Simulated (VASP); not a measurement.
A run of VASP 6.6.1 is set up as follows.

INCAR

```
PREC = Accurate
ENCUT = 520
EDIFF = 1E-7
ISMEAR = -1
SIGMA = 0.06122561905347299
LREAL = False
LASPH = True
NELM = 80
ALGO = Normal
ISIF = 2
LWAVE = False
LCHARG = False
GGA = PE
NBANDS = 17
```

File KPOINTS:

```
Automatic mesh
0
Gamma
  16 16 16
```

Contents of POSCAR:

```
Cl2O
1.0
    0.0000000000      3.0498025585      3.0498025585
    3.0498025585      0.0000000000      3.0498025585
    3.0498025585      3.0498025585      0.0000000000
Cl O
2 1
Direct
    0.2500000000      0.2500000000      0.2500000000
    0.7500000000      0.7500000000      0.7500000000
    0.0000000000      0.0000000000      0.0000000000
```

Potentials or basis: VASP PAW PBE potentials, release 64 (Cl, O).

Run with:

```bash
$ cat potpaw_PBE.64/Cl/POTCAR potpaw_PBE.64/O/POTCAR > POTCAR
$ mpirun -np 1 vasp_std > vasp.out
```

Problem. Predict the band gap on the k mesh.

Solution. Zero (bands 10 and 11 overlap by 0.29 eV).

Problem. Estimate the pressure.

Solution. -1.6 GPa.

Cost: a run of the PBE single point behind this (3 atoms in its input) took 2.9 min of wall time on one MPI rank of Intel Xeon Platinum 8375C (Ice Lake). The host was shared with other jobs.
